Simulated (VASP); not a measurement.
A run of VASP 6.6.1:

The input INCAR:

```
SYSTEM = AgCl
PREC = Accurate ; ENCUT = 520
EDIFF = 1E-6 ; ISMEAR = 0
SIGMA = 0.02 ; LREAL = .False.
LASPH = .True. ; NELM = 100
ALGO = Normal ; ISIF = 2
LWAVE = .False. ; LCHARG = .False.
GGA = PS ; NBANDS = 16
```

KPOINTS

```
Automatic mesh
0
Gamma
  8 8 8
  0 0 0
```

The input POSCAR:

```
AgCl
1.0
    0.0000000000      2.7731500000      2.7731500000
    2.7731500000      0.0000000000      2.7731500000
    2.7731500000      2.7731500000      0.0000000000
Ag Cl
1 1
Direct
    0.4952058129      0.4892955664      0.5094351189
    0.0000000000      0.0000000000      0.0000000000
```

Potentials or basis: VASP PAW PBE potentials, release 64 (Ag, Cl).

Command:

```console
$ cat potpaw_PBE.64/Ag/POTCAR potpaw_PBE.64/Cl/POTCAR > POTCAR
$ mpirun -np 1 vasp_std > vasp.out
```

Hardware: 1 thread of Intel(R) Xeon(R) Platinum 8259CL CPU @ 2.50GHz (Skylake/Cascade Lake), on a shared host.

**Question.** Estimate the wall time of this run.

**Answer.** Run time: 3.4 min on 1 thread of Intel(R) Xeon(R) Platinum 8259CL CPU @ 2.50GHz (Skylake/Cascade Lake), with other jobs on the host, peak memory 0.3 GiB. Counts: scf iterations 12, k points 260.
